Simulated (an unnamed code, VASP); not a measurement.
**One calculation of MgO, two programs**

INCAR

```
SYSTEM = MgO
PREC     = Accurate       ! precision mode
ENCUT    = 520            ! plane-wave cutoff, eV
EDIFF    = 1E-6           ! SCF threshold, eV
ISMEAR   = 0              ! smearing method
SIGMA    = 0.05           ! smearing width, eV
LREAL    = .FALSE.        ! projectors in reciprocal space
LASPH    = .TRUE.         ! aspherical terms in the spheres
NELM     = 100            ! most SCF steps
ALGO     = Normal         ! electronic algorithm
ISIF     = 2              ! what is computed and relaxed
LWAVE    = .FALSE.        ! write WAVECAR
LCHARG   = .TRUE.         ! write CHGCAR
LELF     = .TRUE.         ! ELF
LVHAR    = .TRUE.       
NBANDS   = 36             ! bands
```

Contents of KPOINTS:

```
regular mesh
0
G
  9 9 2
  0 0 0
```

File POSCAR:

```
MgO
1.0
    2.0806186598     -2.0806186598      0.0000000000
    2.0806186598      0.0000000000     -2.0806186598
    9.3047792307      8.5245472333      7.7443152359
Mg O
6 6
Direct
    1.0000000000     -0.1372915140      0.3661107041
    0.3333333333      0.2570602700      0.2033948356
    0.6666666667      0.4683567019      0.5288265726
    1.0000000000      0.6796531339      0.8542583096
    0.3333333333      0.0740049179      0.6915424411
    0.6666666667      0.6514120540      0.0406789671
    0.6666666667      0.5598843780      0.2847527699
    0.0000000000     -0.0457638380      0.1220369014
    0.3333333333      0.1655325940      0.4474686383
    0.6666666667      0.3768290259      0.7729003753
    1.0000000000      0.7711808099      0.6101845068
    0.3333333333     -0.0175227581      0.9356162438
```

Input for the unnamed code:

```yaml
crystal:
  lattice:
    - [2.0806186598, -2.0806186598, 0.0]
    - [2.0806186598, 0.0, -2.0806186598]
    - [9.3047792307, 8.5245472333, 7.7443152359]
  atoms:
    - { symbol: Mg, position: [1.0, -0.137291514, 0.3661107041] }
    - { symbol: Mg, position: [0.3333333333, 0.25706027, 0.2033948356] }
    - { symbol: Mg, position: [0.6666666667, 0.4683567019, 0.5288265726] }
    - { symbol: Mg, position: [1.0, 0.6796531339, 0.8542583096] }
    - { symbol: Mg, position: [0.3333333333, 0.0740049179, 0.6915424411] }
    - { symbol: Mg, position: [0.6666666667, 0.651412054, 0.0406789671] }
    - { symbol: O, position: [0.6666666667, 0.559884378, 0.2847527699] }
    - { symbol: O, position: [0.0, -0.045763838, 0.1220369014] }
    - { symbol: O, position: [0.3333333333, 0.165532594, 0.4474686383] }
    - { symbol: O, position: [0.6666666667, 0.3768290259, 0.7729003753] }
    - { symbol: O, position: [1.0, 0.7711808099, 0.6101845068] }
    - { symbol: O, position: [0.3333333333, -0.0175227581, 0.9356162438] }
basis:
  ecutwfc: 520.0
kpoints:
  mp_grid: { grid: [9, 9, 2] }
hamiltonian:
  xc: lda
  pseudopotentials: { kind: paw, paw: { folder: soft_1 } }
scf:
  occupations: { method: gaussian, width: 0.05 }
output:
  forces: true
  stress: true
  eigenvalues: true
```

Alike in both runs: task single point; functional LDA; k mesh 9 × 9 × 2; occupations gaussian, width 0.05 eV; no spin polarisation.

|  | VASP | unnamed code |
| --- | --- | --- |
| version | VASP 6.6.1 | unnamed code |
| potentials or method | VASP PAW LDA potentials, release 64 (Mg, O), cutoff 520 eV | scalar-relativistic, plane waves, PAW |
| valence electrons in the cell | 48 | 96 |

VASP gave:

| Quantity | Value |
| --- | --- |
| gap on the k mesh at the Fermi level (eV) | 2.68 |
| least direct gap on the mesh (eV) | 2.68 |
| pressure (GPa) | -1.3 |
| traceless stress, the component that is largest in VASP (GPa) | -2.56 |
| rms of the force components (eV/Å) | 0.401 |

Task: Which values does the unnamed code return?

Result: gap on the k mesh at the Fermi level (eV): 2.72; least direct gap on the mesh (eV): 2.72; pressure (GPa): 0.5; traceless stress, the component that is largest in VASP (GPa): -2.54; rms of the force components (eV/Å): 0.390.

LDA's correlation is that of Perdew and Zunger in VASP and of Perdew and Wang (1992) in the unnamed code. Atom by atom the forces differ by 0.017 eV/Å (rms over components). VASP's potentials hold 48 valence electrons a cell and the unnamed code's 96, so a difference there can come from the potentials and not from the codes.

Time and hardware:

|  | unnamed code | VASP |
| --- | --- | --- |
| wall time | 53 s | not given |
| run on | 2 threads | 1 core |
| processor | Arm Neoverse N1 | AMD EPYC 9R45 (Zen 5) |
| launch command | `dft run input.yaml --threads 2 --pin off --max-ram 4096MiB --backend cpu --events-out ev --progress --plain --runs-dir out` | `mpirun -np 1 vasp_std > vasp.out` |

Each time is that of a single run on a host shared with other jobs, which can slow it. A run may also have computed things that aren't shown. The unnamed code was a development build. These times show the scale of the cost.
